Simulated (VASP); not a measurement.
# BaBe6C3 (Cmmm) in VASP: single point with PBE

Aim: the single point of BaBe6C3 with PBE.

Everything below comes from runs of VASP 6.6.1. Logs are shortened: lines on timing, memory, paths and dates and some standing lists are left out, and cuts for length are marked.

### 1 The cell of the first run

It takes space group Cmmm (No. 65, orthorhombic). Conventional cell: a = 5.476 Å, b = 12.652 Å, c = 4.851 Å, α = 90.00°, β = 90.00°, γ = 90.00°. Ba (site symmetry mmm) has 12 Be at 3.20 to 3.45 Å and 10 C at 3.55 to 4.07 Å within 4.2 Å. Within 2.2 Å of Be (site symmetry 2/m) lie 2 C at 1.64 Å. Be (site symmetry m) has 2 C at 1.66 Å and 1 Be at 2.25 Å within 2.3 Å. C (site symmetry m2m) has 4 Be at 1.64 to 1.66 Å within 2.2 Å. C (site symmetry mmm) has 4 Be at 1.66 Å within 2.2 Å.

The cell was generated, and may not be a known phase.

### 2 Single point, PBE, collinear spin

File INCAR:

```
SYSTEM = BaBe6C3
PREC = Accurate
ENCUT = 520
EDIFF = 1E-6
ISMEAR = 0
SIGMA = 0.1
LREAL = .FALSE.
LASPH = .TRUE.
NELM = 150
ALGO = Normal
ISIF = 2
LWAVE = .FALSE.
LCHARG = .TRUE.
ISPIN = 2
MAGMOM = 0 0 0 0 0 0 0 1 1 1
LORBIT = 11
GGA = PE
LELF = .TRUE.
LVHAR = .TRUE.
NBANDS = 32
```

File KPOINTS:

```
Automatic mesh
0
G
  4 4 4
  0 0 0
```

File POSCAR:

```
BaBe6C3
1.0
    2.7378712200     -6.3258922200      0.0000000000
    2.7378712200      6.3258922200      0.0000000000
    0.0000000000      0.0000000000      4.8510758800
Ba Be C
1 6 3
Direct
    0.0000000000      0.0000000000      0.5000000000
    0.0000000000      0.5000000000      0.5000000000
    0.5000000000      0.0000000000      0.5000000000
    0.5890242300      0.4109757700      0.2500000000
    0.5890242300      0.4109757700      0.7500000000
    0.4109757700      0.5890242300      0.2500000000
    0.4109757700      0.5890242300      0.7500000000
    0.6780484600      0.3219515400      0.5000000000
    0.3219515400      0.6780484600      0.5000000000
    0.5000000000      0.5000000000      0.0000000000
```

Potentials or basis: VASP PAW PBE potentials, release 64 (Ba_sv, Be, C).

Launch:

```sh
$ cat potpaw_PBE.64/Ba_sv/POTCAR potpaw_PBE.64/Be/POTCAR potpaw_PBE.64/C/POTCAR > POTCAR
$ mpirun -np 1 vasp_std > vasp.out
```

OUTCAR:

```text
SYSTEM = BaBe6C3
   PREC = Accurate
   ENCUT = 520
   EDIFF = 1E-6
   ISMEAR = 0
   LREAL = .FALSE.
   LASPH = .TRUE.
   NELM = 150
   ISIF = 2
   ISPIN = 2
   LORBIT = 11
   GGA = PE

 ion  position               nearest neighbor table
   1  0.000  0.000  0.500-   4 3.20   5 3.20   6 3.20   7 3.20   4 3.20   5 3.20   6 3.20   7 3.20
                             3 3.45   3 3.45   2 3.45   2 3.45
   2  0.000  0.500  0.500-   8 1.64   9 1.64   1 3.45   1 3.45
   3  0.500  0.000  0.500-   8 1.64   9 1.64   1 3.45   1 3.45
   4  0.589  0.411  0.250-   8 1.66  10 1.66   6 2.25   1 3.20   1 3.20
   5  0.589  0.411  0.750-   8 1.66  10 1.66   7 2.25   1 3.20   1 3.20
   6  0.411  0.589  0.250-   9 1.66  10 1.66   4 2.25   1 3.20   1 3.20
   7  0.411  0.589  0.750-   9 1.66  10 1.66   5 2.25   1 3.20   1 3.20
   8  0.678  0.322  0.500-   2 1.64   3 1.64   4 1.66   5 1.66
   9  0.322  0.678  0.500-   2 1.64   3 1.64   6 1.66   7 1.66
  10  0.500  0.500  0.000-   4 1.66   5 1.66   6 1.66   7 1.66

  LATTYP: Found a base centered orthorhombic cell.
 ALAT       =     5.4757424400
 B/A-ratio  =     2.3105148897
 C/A-ratio  =     0.8859211209

  Lattice vectors:

 A1 = (   2.7378712200,  -6.3258922200,   0.0000000000)
 A2 = (   2.7378712200,   6.3258922200,   0.0000000000)
 A3 = (   0.0000000000,   0.0000000000,   4.8510758800)

Analysis of symmetry for initial positions (statically):
=====================================================================
 Subroutine PRICEL returns:
 Original cell was already a primitive cell.

 Routine SETGRP: Setting up the symmetry group for a
 base centered orthorhombic supercell.

 Subroutine GETGRP returns: Found  8 space group operations
 (whereof  8 operations were pure point group operations)
 out of a pool of  8 trial point group operations.

The static configuration has the point symmetry D_2h.

Analysis of symmetry for dynamics (positions and initial velocities):
=====================================================================
 Subroutine PRICEL returns:
 Original cell was already a primitive cell.

 Routine SETGRP: Setting up the symmetry group for a
 base centered orthorhombic supercell.

 Subroutine GETGRP returns: Found  8 space group operations
 (whereof  8 operations were pure point group operations)
 out of a pool of  8 trial point group operations.

The dynamic configuration has the point symmetry D_2h.

Analysis of structural, dynamic, and magnetic symmetry:
=====================================================================
 Subroutine PRICEL returns:
 Original cell was already a primitive cell.

 Routine SETGRP: Setting up the symmetry group for a
 base centered orthorhombic supercell.

[... 171 lines left out ...]
 fundamental gap:      0.0359619106
 Fermi energy:         3.1996023612

 spin component 1

 k-point     1 :       0.0000    0.0000    0.0000
  band No.  band energies     occupation
      1     -26.2658      1.00000
      2     -11.5595      1.00000
      3     -11.5519      1.00000
      4     -11.4806      1.00000
      5      -9.2855      1.00000
      6      -8.7475      1.00000
[... 661 lines left out ...]
     28       6.9644      0.00000
     29       7.0604      0.00000
 Fermi energy:         3.1996023612

 spin component 2

 k-point     1 :       0.0000    0.0000    0.0000
  band No.  band energies     occupation
      1     -26.2659      1.00000
      2     -11.5600      1.00000
      3     -11.5521      1.00000
      4     -11.4810      1.00000
      5      -9.2855      1.00000
      6      -8.7475      1.00000
[... 661 lines left out ...]
     28       6.9639      0.00000
     29       7.0598      0.00000
 [bands above 29 left out]

------------------------ aborting loop because EDIFF is reached ----------------------------------------

  FORCE on cell =-STRESS in cart. coord.  units (eV):
  Direction    XX          YY          ZZ          XY          YZ          ZX
  --------------------------------------------------------------------------------------
  -------------------------------------------------------------------------------------
  Total       -1.4293990      2.9127592     -0.5252023      0.0000000      0.0000000      0.0000000
  in kB      -13.6289120     27.7723289     -5.0076540      0.0000000      0.0000000      0.0000000
  external PRESSURE =       3.0452543 kB  Pullay stress =       0.0000000 kB

 VOLUME and BASIS-vectors are now :
 -----------------------------------------------------------------------------
  energy-cutoff  :      520.00
  volume of cell :      168.04
      direct lattice vectors                 reciprocal lattice vectors
     2.737871220 -6.325892220  0.000000000     0.182623637 -0.079040234  0.000000000
     2.737871220  6.325892220  0.000000000     0.182623637  0.079040234  0.000000000
     0.000000000  0.000000000  4.851075880     0.000000000  0.000000000  0.206139839

 POSITION                                       TOTAL-FORCE (eV/Angst)
 -----------------------------------------------------------------------------------
      0.00000      0.00000      2.42554         0.000000      0.000000     -0.000000
      1.36894      3.16295      2.42554         0.000000     -0.000000     -0.000000
      1.36894     -3.16295      2.42554         0.000000     -0.000000     -0.000000
      2.73787     -1.12632      1.21277         0.000000      0.124978     -0.240199
      2.73787     -1.12632      3.63831         0.000000      0.124978      0.240199
      2.73787      1.12632      1.21277         0.000000     -0.124978     -0.240199
      2.73787      1.12632      3.63831         0.000000     -0.124978      0.240199
      2.73787     -2.25263      2.42554         0.000000     -0.315531     -0.000000
      2.73787      2.25263      2.42554         0.000000      0.315531      0.000000
      2.73787      0.00000      0.00000        -0.000000      0.000000     -0.000000
 -----------------------------------------------------------------------------------
    total drift:                               -0.000000      0.000000      0.000000

  FREE ENERGIE OF THE ION-ELECTRON SYSTEM (eV)
  ---------------------------------------------------
  free  energy   TOTEN  =       -49.5021466714 eV

  energy  without entropy=      -49.4844498356  energy(sigma->0) =      -49.49329825

 total charge

# of ion       s       p       d       tot
------------------------------------------
    1        2.002   5.566   0.383   7.951
    2        0.491   0.712   0.000   1.204
    3        0.491   0.712   0.000   1.204
    4        0.491   0.779   0.000   1.270
    5        0.491   0.779   0.000   1.270
    6        0.491   0.779   0.000   1.270
    7        0.491   0.779   0.000   1.270
    8        0.855   1.668   0.000   2.523
    9        0.855   1.668   0.000   2.523
   10        0.860   1.627   0.000   2.487
--------------------------------------------------
tot          7.518  15.071   0.383  22.972

 magnetization (x)

# of ion       s       p       d       tot
------------------------------------------
    1       -0.000   0.000  -0.000  -0.000
    2        0.000  -0.000   0.000  -0.000
    3        0.000  -0.000   0.000  -0.000
    4       -0.000  -0.000   0.000  -0.000
    5       -0.000  -0.000   0.000  -0.000
    6       -0.000  -0.000   0.000  -0.000
    7       -0.000  -0.000   0.000  -0.000
    8        0.000   0.000   0.000   0.000
    9        0.000   0.000   0.000   0.000
   10        0.000   0.000   0.000   0.000
--------------------------------------------------
tot         -0.000  -0.000  -0.000  -0.000
```

OSZICAR:

```text
N       E                     dE             d eps       ncg     rms          rms(c)
DAV:   1     0.140637361156E+03    0.14064E+03   -0.13538E+04  2688   0.876E+02
DAV:   2    -0.461590840301E+02   -0.18680E+03   -0.17596E+03  3856   0.187E+02
DAV:   3    -0.619408319086E+02   -0.15782E+02   -0.15627E+02  3712   0.540E+01
DAV:   4    -0.623524384006E+02   -0.41161E+00   -0.41103E+00  3680   0.899E+00
DAV:   5    -0.623619669857E+02   -0.95286E-02   -0.95271E-02  3656   0.118E+00    0.169E+01
DAV:   6    -0.499216018093E+02    0.12440E+02   -0.33336E+01  3296   0.203E+01    0.558E+00
DAV:   7    -0.497036177400E+02    0.21798E+00   -0.29675E+00  3544   0.594E+00    0.362E+00
DAV:   8    -0.495131519420E+02    0.19047E+00   -0.79200E-01  3544   0.335E+00    0.109E+00
DAV:   9    -0.495020186547E+02    0.11133E-01   -0.49461E-02  3552   0.115E+00    0.499E-01
DAV:  10    -0.495000779665E+02    0.19407E-02   -0.17524E-02  3416   0.500E-01    0.275E-01
DAV:  11    -0.495012304868E+02   -0.11525E-02   -0.41518E-03  3504   0.239E-01    0.930E-02
DAV:  12    -0.495017580588E+02   -0.52757E-03   -0.77275E-04  3200   0.111E-01    0.652E-02
DAV:  13    -0.495020418025E+02   -0.28374E-03   -0.24225E-04  3280   0.583E-02    0.307E-02
DAV:  14    -0.495021287088E+02   -0.86906E-04   -0.87703E-05  3264   0.310E-02    0.115E-02
DAV:  15    -0.495021439263E+02   -0.15218E-04   -0.21586E-05  3296   0.175E-02    0.763E-03
DAV:  16    -0.495021461522E+02   -0.22258E-05   -0.56829E-06  3344   0.106E-02    0.260E-03
DAV:  17    -0.495021466714E+02   -0.51919E-06   -0.86536E-07  2784   0.506E-03
   1 F= -.49502147E+02 E0= -.49493298E+02  d E =-.176968E-01  mag=    -0.0017
```

stdout:

```text
POSCAR found type information on POSCAR BaBeC
 POSCAR found :  3 types and      10 ions
 scaLAPACK will be used
 LDA part: xc-table for (Slater+PW92), standard interpolation
 POSCAR, INCAR and KPOINTS ok, starting setup
 FFT: planning ... GRIDC
 FFT: planning ... GRID_SOFT
 FFT: planning ... GRID
 WAVECAR not read
 entering main loop
```

It took 10 min on 1 thread of Intel Xeon (Emerald Rapids), shared host; peak memory 0.49 GiB.

Results:

| Property | Result |
| --- | --- |
| Free energy | -49.5021 eV |
| Pressure | 0.3 GPa |
| Largest force | 0.316 eV/Å |
| Band gap on the k mesh | zero (filled and empty bands overlap) |
| Net moment | 0.00 μB per cell |
| Valence electrons inside the program's atomic spheres | Ba 7.95; Be 1.20, 1.27 (each value once); C 2.52, 2.49 (each value once) |

Forces on the atoms (eV/Å):
```
Ba   0.000  0.000  0.000
Be   0.000  0.000  0.000
Be   0.000  0.000  0.000
Be   0.000  0.125 -0.240
Be   0.000  0.125  0.240
Be   0.000 -0.125 -0.240
Be   0.000 -0.125  0.240
C    0.000 -0.316  0.000
C    0.000  0.316  0.000
C    0.000  0.000  0.000
```

Stress tensor (GPa, compression positive):
```
-1.36  0.00  0.00
 0.00  2.78  0.00
 0.00  0.00 -0.50
```

Caveat: spin-orbit coupling is left out, which moves the levels of the heavy elements.

The gap in the log of VASP goes by the Fermi energy; the results here count the filled bands.